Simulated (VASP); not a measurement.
Input of a VASP 6.6.1 run:

The input INCAR:

```
SYSTEM = HfN
PREC = Accurate ; ENCUT = 600
EDIFF = 1E-6 ; ISMEAR = 0
SIGMA = 0.1 ; LREAL = .FALSE.
LASPH = .TRUE. ; NELM = 120
ALGO = Normal ; ISIF = 2
LWAVE = .FALSE. ; LCHARG = .FALSE.
GGA = CA ; NBANDS = 14
GGA_COMPAT = .FALSE.
```

KPOINTS

```
regular mesh
0
G
  16 16 16
  0 0 0
```

Contents of POSCAR:

```
HfN
1.0
    0.0000000000      2.2339756809      2.2339756809
    2.2339756809      0.0000000000      2.2339756809
    2.2339756809      2.2339756809      0.0000000000
Hf N
1 1
Direct
    0.0000000000      0.0000000000      0.0000000000
    0.5000000000      0.5000000000      0.5000000000
```

Potentials or basis: VASP PAW LDA potentials, release 64 (Hf_pv, N).

Launch:

```bash
$ cat potpaw_LDA.64/Hf_pv/POTCAR potpaw_LDA.64/N/POTCAR > POTCAR
$ mpirun -np 1 vasp_std > vasp.out
```

(1) Predict the band gap on the k mesh.

(2) Predict the pressure.

Answers

(1) zero (an odd number of electrons rules out a gap without spin polarisation).

(2) -1.3 GPa.

Caveat: spin-orbit coupling is left out, which moves the levels of the heavy elements; an odd number of electrons without spin polarisation forces a metal; a magnetic or distorted state may lie lower.

Run time: the LDA single point behind this (2 atoms in its input) took 78 s of wall time on one MPI rank of Intel Xeon (Emerald Rapids). The host was shared with other jobs.
